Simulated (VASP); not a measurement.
A run of VASP 6.6.1 is set up as follows.

The input INCAR:

```
SYSTEM = ZnSe
PREC = Accurate
ENCUT = 400
EDIFF = 1E-6
ISMEAR = 0
SIGMA = 0.05
LREAL = .FALSE.
LASPH = .TRUE.
NELM = 120
ALGO = Normal
ISIF = 2
LWAVE = .FALSE.
LCHARG = .FALSE.
LDIPOL = .TRUE.
IDIPOL = 3
DIPOL = 0.5 0.5 0.365
GGA = PE
IVDW = 12
NBANDS = 26
GGA_COMPAT = .FALSE.
NELMDL = -8
```

The input KPOINTS:

```
regular mesh
0
G
  9 9 1
  0 0 0
```

Contents of POSCAR:

```
ZnSe
1.0
    4.0653987219      0.0000000000      0.0000000000
   -2.0326993610      3.5207385697      0.0000000000
    0.0000000000      0.0000000000     18.0124953652
Zn Se
2 2
Direct
    0.3333333333      0.6666666667      0.2640526804
    0.6666666667      0.3333333333      0.4792503865
    0.6666666667      0.3333333333      0.2498265737
    1.0000000000      0.0000000000      0.4650242797
```

Potentials or basis: VASP PAW PBE potentials, release 64 (Zn, Se).

Run with:

```bash
$ cat potpaw_PBE.64/Zn/POTCAR potpaw_PBE.64/Se/POTCAR > POTCAR
$ mpirun -np 1 vasp_std > vasp.out
```

(1) Estimate the largest force.

(2) Estimate the dispersion energy per atom.

(3) What does it give for the band gap on the k mesh?

Results:

(1) 0.090 eV/Å.

(2) -0.192 eV.

(3) 1.49 eV.

Caveat: the cell differs from its parent crystal (layers slid over each other).

Timing: the PBE+D3(BJ) single point behind this (4 atoms in its input) needed 2.1 min of wall time on one MPI rank of Intel Xeon (Emerald Rapids). The host was shared with other jobs.
